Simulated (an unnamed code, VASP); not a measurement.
**YbBi: VASP beside the unnamed code**

Contents of INCAR:

```
ALGO = Normal
EDIFF = 1E-7
ENCUT = 520
GGA = RP
ISIF = 2
ISMEAR = 0
ISPIN = 2
LASPH = True
LCHARG = False
LDAU = True
LDAUJ = 0 0
LDAUL = 3 -1
LDAUPRINT = 1
LDAUTYPE = 2
LDAUU = 6 0
LMAXMIX = 6
LORBIT = 11
LREAL = False
LWAVE = False
MAGMOM = 1 0
NBANDS = 30
NELM = 150
PREC = Accurate
SIGMA = 0.05
```

KPOINTS

```
k-points
0
Gamma
  8 8 8
```

File POSCAR:

```
YbBi
1.0
    3.9782629517      0.0000000000      0.0000000000
    0.0000000000      3.9782629517      0.0000000000
    0.0000000000      0.0000000000      3.9782629517
Yb Bi
1 1
Direct
    0.0000000000      0.0000000000      0.0000000000
    0.5000000000      0.5000000000      0.5000000000
```

Input for the unnamed code:

```yaml
crystal:
  lattice:
    - [3.9782629517, 0.0, 0.0]
    - [0.0, 3.9782629517, 0.0]
    - [0.0, 0.0, 3.9782629517]
  atoms:
    - { symbol: Yb, position: [0.0, 0.0, 0.0], spin: 1.0 }
    - { symbol: Bi, position: [0.5, 0.5, 0.5] }
basis:
  ecutwfc: 420
  ecutrho_ratio: 4
kpoints:
  mp_grid: { grid: [8, 8, 8] }
hamiltonian:
  xc: rpbe
  hubbard: { sites: [{ species: Yb, l: f, u_eff: 6.0 }] }
scf:
  occupations: { method: gaussian, width: 0.05 }
  mixing: { preconditioner: kerker }
output:
  forces: true
  stress: true
magnetization:
  spin_polarized: true
```

Alike in both runs: task single point; functional RPBE; k mesh 8 × 8 × 8; occupations gaussian, width 0.05 eV; collinear spin; Hubbard terms Yb f U = 6.0 eV.

|  | VASP | unnamed code |
| --- | --- | --- |
| version | VASP 6.6.1 | unnamed code |
| potentials or method | VASP PAW PBE potentials, release 64 (Yb, Bi_d) | scalar-relativistic, plane waves, PAW |
| plane-wave cutoff (eV) | 520 | 420 |
| valence electrons in the cell | 39 | 39 |

|  | VASP | unnamed code | unnamed code less VASP |
| --- | --- | --- | --- |
| gap on the k mesh at the Fermi level (eV) | none | none | - |
| pressure (GPa) | 1.6 | 1.7 | +0.08 |
| net moment per atom (μB) | 0.00 | 0.00 | 0.000 |

VASP's potentials were made for PBE, not for RPBE. The programs project onto different local orbitals, so the same U acts differently, and such runs can settle in different states. A gap of «none» marks a metal or a gap that the smearing closes. The unnamed code's warnings: filled band counts differ across k points.

Neither program's run includes spin-orbit coupling.

Run times:

|  | VASP | unnamed code |
| --- | --- | --- |
| wall time | not given | 52 s |
| run on | 1 core | 2 threads |
| processor | Intel Xeon 6975P-C (Granite Rapids) | Arm Neoverse V1 |
| launch command | `mpirun -np 1 vasp_std > vasp.out` | `dft run input.yaml --threads 2 --pin off --max-ram 2662MiB --backend cpu --events-out ev --progress --plain --runs-dir out` |

Each time is that of a single run on a shared host, so it is rough. A time includes anything else that the run computed. The unnamed code was a development build.
